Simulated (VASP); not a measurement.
**SiS2: single point with PBE**

SiS2:

```
CELL_PARAMETERS angstrom
0.00000 2.94697 2.94697
2.94697 0.00000 2.94697
2.94697 2.94697 0.00000
ATOMIC_POSITIONS crystal
Si 0.00000 0.00000 0.00000
S 0.25000 0.25000 0.25000
S 0.75000 0.75000 0.75000
```

- Program: VASP 6.6.1
- Task: single point
- Functional: PBE
- Potentials or basis: VASP PAW PBE potentials, release 64 (Si, S)
- Cutoff: 500 eV
- k mesh: 6 × 6 × 6
- Occupations: fermi-dirac, width 0.02 eV
- Spin: no spin polarisation
- Dipole correction: no
- Further INCAR settings: ALGO = Normal; EDIFF = 1e-06; NBANDS = 15

```yaml
Pressure: 0.5 GPa
Band_gap_on_the_k_mesh: zero (bands 8 and 9 overlap by 2.55 eV)
```

Levels at points of the mesh, in eV from the Fermi level:
| k point | band 5 | band 6 | band 7 | band 8 | band 9 | band 10 | band 11 | band 12 |
| --- | --- | --- | --- | --- | --- | --- | --- | --- |
| (0.00, 0.00, 0.00) | -4.28 | -2.36 | -2.20 | -2.20 | -2.20 | 1.71 | 1.71 | 1.71 |
| (0.50, 0.00, 0.00) | -4.47 | -3.42 | -3.28 | -3.28 | 1.98 | 4.33 | 4.33 | 6.72 |
| (0.50, 0.50, 0.00) | -6.39 | -1.84 | 0.06 | 0.06 | 1.16 | 3.71 | 5.80 | 5.80 |

It took 23 s on 1 thread of Intel Xeon 8259CL, on a shared host, peak memory 0.16 GiB.
